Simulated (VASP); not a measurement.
# BN (F-43m) in VASP: a series of runs, part 2 of 2

VASP 6.6.1.

## 4. Single point, r2SCAN

This run uses another cell than the first one, of 5.88 Å³/atom.

POSCAR

```
BN
1.0
    0.0000000000      1.8048651676      1.8048651676
    1.8048651676      0.0000000000      1.8048651676
    1.8048651676      1.8048651676      0.0000000000
B N
1 1
Direct
    0.0000000000      0.0000000000      0.0000000000
    0.2500000000      0.2500000000      0.2500000000
```

INCAR.step1

```
SYSTEM = BN
PREC     = Accurate       ! precision mode
ENCUT    = 660            ! plane-wave cutoff, eV
ISMEAR   = 0              ! smearing method
SIGMA    = 0.02           ! smearing width, eV
LREAL    = .False.        ! projectors in reciprocal space
LASPH    = .True.         ! aspherical terms in the spheres
NELM     = 120            ! most SCF steps
NBANDS   = 11             ! bands
GGA      = PE             ! functional
ALGO     = Normal         ! electronic algorithm
EDIFF    = 1E-5           ! SCF threshold, eV
LWAVE    = .True.         ! write WAVECAR
LCHARG   = .False.        ! write CHGCAR
GGA_COMPAT= .False.
```

INCAR.step2

```
SYSTEM = BN
PREC     = Accurate       ! precision mode
ENCUT    = 660            ! plane-wave cutoff, eV
EDIFF    = 1E-6           ! SCF threshold, eV
ISMEAR   = 0              ! smearing method
SIGMA    = 0.02           ! smearing width, eV
LREAL    = .False.        ! projectors in reciprocal space
LASPH    = .True.         ! aspherical terms in the spheres
NELM     = 120            ! most SCF steps
ALGO     = Normal         ! electronic algorithm
ISIF     = 2              ! what is computed and relaxed
LWAVE    = .False.        ! write WAVECAR
LCHARG   = .False.        ! write CHGCAR
METAGGA  = R2SCAN         ! meta-GGA
LMIXTAU  = .True.       
NBANDS   = 11             ! bands
ISTART   = 1            
GGA_COMPAT= .False.
```

KPOINTS

```
Automatic mesh
0
Gamma
  12 12 12
  0 0 0
```

Potentials or basis: VASP PAW PBE potentials, release 64 (B, N).

Launch:

```console
$ cat potpaw_PBE.64/B/POTCAR potpaw_PBE.64/N/POTCAR > POTCAR
$ cp INCAR.step1 INCAR
$ mpirun -np 1 vasp_std > vasp.out
$ cp INCAR.step2 INCAR
$ mpirun -np 1 vasp_std > vasp.out
```

OUTCAR:

```text
SYSTEM = BN
   PREC = Accurate
   ENCUT = 660
   EDIFF = 1E-6
   ISMEAR = 0
   LREAL = .False.
   LASPH = .True.
   NELM = 120
   ISIF = 2
   METAGGA = R2SCAN
   ISTART = 1

 ion  position               nearest neighbor table
   1  0.000  0.000  0.000-   2 1.56   2 1.56   2 1.56   2 1.56
   2  0.250  0.250  0.250-   1 1.56   1 1.56   1 1.56   1 1.56

  LATTYP: Found a face centered cubic cell.
 ALAT       =     3.6097303352

  Lattice vectors:

 A1 = (   0.0000000000,   1.8048651676,   1.8048651676)
 A2 = (   1.8048651676,   0.0000000000,   1.8048651676)
 A3 = (   1.8048651676,   1.8048651676,   0.0000000000)

Analysis of symmetry for initial positions (statically):
=====================================================================
 Subroutine PRICEL returns:
 Original cell was already a primitive cell.

 Routine SETGRP: Setting up the symmetry group for a
 face centered cubic supercell.

 Subroutine GETGRP returns: Found 24 space group operations
 (whereof 24 operations were pure point group operations)
 out of a pool of 48 trial point group operations.

The static configuration has the point symmetry T_d .

Analysis of symmetry for dynamics (positions and initial velocities):
=====================================================================
 Subroutine PRICEL returns:
 Original cell was already a primitive cell.

 Routine SETGRP: Setting up the symmetry group for a
 face centered cubic supercell.

 Subroutine GETGRP returns: Found 24 space group operations
 (whereof 24 operations were pure point group operations)
 out of a pool of 48 trial point group operations.

The dynamic configuration has the point symmetry T_d .

 Subroutine INISYM returns: Found 24 space group operations
 (whereof 24 operations are pure point group operations),
 and found     1 'primitive' translations

----------------------------------------------------------------------------------------

                                     Primitive cell

  volume of cell :      11.7588

  direct lattice vectors                    reciprocal lattice vectors
     0.000000000  1.804865168  1.804865168    -0.277029004  0.277029004  0.277029004
     1.804865168  0.000000000  1.804865168     0.277029004 -0.277029004  0.277029004
     1.804865168  1.804865168  0.000000000     0.277029004  0.277029004 -0.277029004

  length of vectors
     2.552464798  2.552464798  2.552464798     0.479828310  0.479828310  0.479828310

  position of ions in fractional coordinates (direct lattice)
     0.000000000  0.000000000  0.000000000
     0.250000000  0.250000000  0.250000000

  ion indices of the primitive-cell ions
   primitive index   ion index
                 1           1
                 2           2

----------------------------------------------------------------------------------------

 KPOINTS: Automatic mesh

Automatic generation of k-mesh.
 Grid dimensions read from file:
 generate k-points for:   12   12   12

 Generating k-lattice:

  Cartesian coordinates                     Fractional coordinates (reciprocal lattice)
    -0.023085750  0.023085750  0.023085750     0.083333333  0.000000000  0.000000000
     0.023085750 -0.023085750  0.023085750     0.000000000  0.083333333  0.000000000
     0.023085750  0.023085750 -0.023085750     0.000000000  0.000000000  0.083333333

  Length of vectors
     0.039985693  0.039985693  0.039985693

  Shift w.r.t. Gamma in fractional coordinates (k-lattice)
     0.000000000  0.000000000  0.000000000

 Subroutine IBZKPT returns following result:
 ===========================================

 Found     72 irreducible k-points:

 Following reciprocal coordinates:
            Coordinates               Weight
  0.000000  0.000000  0.000000      1.000000
  0.083333  0.000000  0.000000      8.000000
  0.166667  0.000000  0.000000      8.000000
  0.250000  0.000000  0.000000      8.000000
  0.333333  0.000000  0.000000      8.000000
  0.416667  0.000000  0.000000      8.000000
[... 16 lines left out ...]
  0.500000  0.166667  0.000000     24.000000
 -0.416667  0.166667  0.000000     24.000000
 [... further k-points ...]
   k-points           NKPTS =     72   k-points in BZ     NKDIM =     72   number of bands    NBANDS=     11
   number of dos      NEDOS =    301   number of ions     NIONS =      2
   total plane-waves  NPLWV =  13824
   dimension x,y,z NGX =    24 NGY =   24 NGZ =   24
   dimension x,y,z NGXF=    48 NGYF=   48 NGZF=   48
   ions per type =               1   1
   NGX,Y,Z   is equivalent  to a cutoff of  15.63, 15.63, 15.63 a.u.
   NGXF,Y,Z  is equivalent  to a cutoff of  31.26, 31.26, 31.26 a.u.
 SYSTEM =  BN
   PREC   = accura    normal or accurate (medium, high low for compatibility)
   ISTART =      1    job   : 0-new  1-cont  2-samecut
   ICHARG =      0    charge: 1-file 2-atom 10-const
   ISPIN  =      1    spin polarized calculation?
   LNONCOLLINEAR =      F non collinear calculations
   LSORBIT =      F    spin-orbit coupling
   LASPH  =      T    aspherical Exc in radial PAW
   ENCUT  =  660.0 eV  48.51 Ry    6.96 a.u.   5.35  5.35  5.35*2*pi/ulx,y,z
   NELM   =    120;   NELMIN=  2; NELMDL=  0     # of ELM steps
   EDIFF  = 0.1E-05   stopping-criterion for ELM
   LREAL  =      F    real-space projection
   EDIFFG = 0.1E-04   stopping-criterion for IOM
   NSW    =      0    number of steps for IOM
   IBRION =     -1    ionic relax: 0-MD 1-quasi-New 2-CG
   NFREE  =      0    steps in history (QN), initial steepest desc. (CG)
   ISIF   =      2    stress and relaxation
   ISYM   =      2    0-nonsym 1-usesym 2-fastsym
   POTIM  = 0.5000    time-step for ionic-motion
   TEBEG  =    0.0;   TEEND  =   0.0 temperature during run
   PSTRESS=    0.0 pullay stress
   NELECT =       8.0000    total number of electrons
   NUPDOWN=      -1.0000    fix difference up-down
   EMIN   =  10.00;   EMAX   =-10.00  energy-range for DOS
   EFERMI =   0.00;   METHOD = LEGACY
   ISMEAR =     0;   SIGMA  =   0.02  broadening in eV -4-tet -1-fermi 0-gaus
   EFERMI_NEDOS =   21; number of points for ismear=-14 and -15
   IALGO  =     38    algorithm
   IMIX   =      4    mixing-type and parameters
     AMIX     =   0.40;   BMIX     =  1.00
     AMIX_MAG =   1.60;   BMIX_MAG =  1.00
  volume/ion in A,a.u.               =       5.88        39.68
  Fermi-wavevector in a.u.,A,eV,Ry     =   1.439848  2.720919 28.207096  2.073163
  Thomas-Fermi vector in A             =   2.558658
   LORBIT       =      0    0 simple, 1 ext, 2 COOP (PROOUT), +10 PAW based schemes
   METAGGA = R2SCAN    functional components
   LHFCALC =     F    Hartree Fock is set to
   AEXX    =    0.0000 exact exchange contribution
   IVDW    =     0    specifies the selected vdW correction
   LEPSILON=     F    determine dielectric tensor
   LRPA    =     F    only Hartree local field effects (RPA)
 non-spin polarized calculation
 Gauss-broadening in eV      SIGMA  =   0.02
  energy-cutoff  :      660.00
  volume of cell :       11.76
 maximum number of plane-waves:       464
 NGX is ok and might be reduce to    24

 number of electron       8.0000000 magnetization

 Free energy of the ion-electron system (eV)
  ---------------------------------------------------
  ext. energy  EPLUGINS =         0.00000000
  ---------------------------------------------------
  free energy    TOTEN  =       -19.17477340 eV

  energy without entropy =      -19.17477340  energy(sigma->0) =      -19.17477340

 E-fermi :   7.5454     XC(G=0): -13.6692

 val. band max:        7.2954841452   @ k =   0.0000   0.0000   0.0000
 cond. band min:      12.2775394795   @ k =   0.5000   0.5000   0.0000
 fundamental gap:      4.9820553342
 Fermi energy:         7.5454132225

 k-point     1 :       0.0000    0.0000    0.0000
  band No.  band energies     occupation
      1     -14.0462      2.00000
      2       7.2955      2.00000
      3       7.2955      2.00000
      4       7.2955      2.00000
      5      16.8432      0.00000
      6      16.8432      0.00000
      7      16.8432      0.00000
      8      18.4345      0.00000
      9      33.5156      0.00000
     10      36.0912      0.00000
     11      36.0912      0.00000
[... 309 lines left out ...]
 k-point    24 :      -0.4167    0.1667    0.0000
  band No.  band energies     occupation
      1      -9.3517      2.00000
      2      -3.1115      2.00000
      3       2.9817      2.00000
      4       4.6191      2.00000
      5      17.3227      0.00000
      6      20.3666      0.00000
      7      20.4362      0.00000
      8      24.1715      0.00000
      9      29.7105      0.00000
     10      33.9233      0.00000
     11      35.6259      0.00000

 [... further k-points ...]
[... 5 lines left out ...]
  --------------------------------------------------------------------------------------
  -------------------------------------------------------------------------------------
  Total        0.0869447      0.0869447      0.0869447      0.0000000      0.0000000     -0.0000000
  in kB       11.8464799     11.8464799     11.8464799      0.0000000      0.0000000     -0.0000000
  external PRESSURE =      11.8464799 kB  Pullay stress =       0.0000000 kB

 VOLUME and BASIS-vectors are now :
 -----------------------------------------------------------------------------
  energy-cutoff  :      660.00
  volume of cell :       11.76
      direct lattice vectors                 reciprocal lattice vectors
     0.000000000  1.804865168  1.804865168    -0.277029004  0.277029004  0.277029004
     1.804865168  0.000000000  1.804865168     0.277029004 -0.277029004  0.277029004
     1.804865168  1.804865168  0.000000000     0.277029004  0.277029004 -0.277029004

 POSITION                                       TOTAL-FORCE (eV/Angst)
 -----------------------------------------------------------------------------------
      0.00000      0.00000      0.00000        -0.000000     -0.000000     -0.000000
      0.90243      0.90243      0.90243         0.000000      0.000000      0.000000
 -----------------------------------------------------------------------------------
    total drift:                                0.000000      0.000000      0.000000

  FREE ENERGIE OF THE ION-ELECTRON SYSTEM (eV)
  ---------------------------------------------------
  free  energy   TOTEN  =       -19.1747733962 eV

  energy  without entropy=      -19.1747733962  energy(sigma->0) =      -19.17477340
```

It took 35 s on 1 thread of Intel Xeon 8481C, shared host; peak memory 0.14 GiB.

What came out:

```yaml
Free_energy: -19.1748 eV
Pressure: 1.2 GPa
Band_gap_on_the_k_mesh: 4.98 eV (least direct gap 9.55 eV)
```

Levels at points of the mesh, in eV from the valence-band top:
```
           k point  band 2  band 3  band 4  band 5  band 6  band 7
(0.00, 0.00, 0.00)    0.00    0.00    0.00    9.55    9.55    9.55
(0.50, 0.00, 0.00)  -11.12   -2.02   -2.02   10.85   11.49   11.49
(0.50, 0.50, 0.00)   -9.35   -5.12   -5.12    4.98    9.84   19.33
```

Caveat: the PAW data sets were made with another functional, which shifts forces and pressure a little.

## 5. Single point, r2SCAN

This run uses another cell than the first one, of 5.88 Å³/atom.

POSCAR is that of step 4.

INCAR.step1

```
  PREC = Accurate
  ENCUT = 660
  ISMEAR = 0
  SIGMA = 0.02
  LREAL = F
  LASPH = T
  NELM = 120
  NBANDS = 11
  GGA = PE
  ALGO = Normal
  EDIFF = 1E-5
  LWAVE = T
  LCHARG = F
  GGA_COMPAT = F
```

INCAR.step2

```
  PREC = Accurate
  ENCUT = 660
  EDIFF = 1E-6
  ISMEAR = 0
  SIGMA = 0.02
  LREAL = F
  LASPH = T
  NELM = 120
  ALGO = Normal
  ISIF = 2
  LWAVE = F
  LCHARG = F
  METAGGA = R2SCAN
  LMIXTAU = T
  NBANDS = 11
  ISTART = 1
  GGA_COMPAT = F
```

KPOINTS

```
Automatic mesh
0
Gamma
  12 12 12
```

Launch:

```console
$ cat potpaw_PBE.64/B/POTCAR potpaw_PBE.64/N/POTCAR > POTCAR
$ cp INCAR.step1 INCAR
$ mpirun -np 1 vasp_std > vasp.out
$ cp INCAR.step2 INCAR
$ mpirun -np 1 vasp_std > vasp.out
```

It took 39 s on 1 thread of Intel Xeon 8481C, shared host; peak memory 0.14 GiB.

Results (log left out):

| Item | Value |
| --- | --- |
| Free energy | -19.1748 eV |
| Pressure | 1.2 GPa |
| Band gap on the k mesh | 4.98 eV (least direct gap 9.55 eV) |

Levels at points of the mesh, in eV from the valence-band top:
```
           k point  band 1  band 2  band 3  band 4  band 5  band 6  band 7  band 8
(0.00, 0.00, 0.00)  -21.34    0.00    0.00    0.00    9.55    9.55    9.55   11.14
(0.50, 0.00, 0.00)  -17.03  -11.12   -2.02   -2.02   10.85   11.49   11.49   16.45
(0.50, 0.50, 0.00)  -15.60   -9.35   -5.12   -5.12    4.98    9.84   19.33   19.33
```

Caveat: the PAW data sets were made with another functional, which shifts forces and pressure a little.

## 6. Overview

```csv
task,cell,gap on the mesh (eV),pressure (GPa)
single point,"a = 2.500 Å, angles 60.0°, 2 atoms",5.05,28.6
relaxation of cell and atoms,"relaxed from a = 2.556 Å, angles 60.0°, 2 atoms",4.98,0.0
single point,"a = 2.552 Å, angles 60.0°, 2 atoms",4.98,1.2
```

Alike in all rows: level r2SCAN; potentials or basis VASP PAW PBE potentials, release 64 (B, N); no spin polarisation; k mesh 12 × 12 × 12; cutoff (eV) 660; smearing gaussian 0.02 eV.

Caveats: the PAW data sets were made with another functional, which shifts forces and pressure a little; the cell stands under pressure (at least some runs).

Total energies depend on the potentials used, so only differences within one code and one set of settings carry meaning.
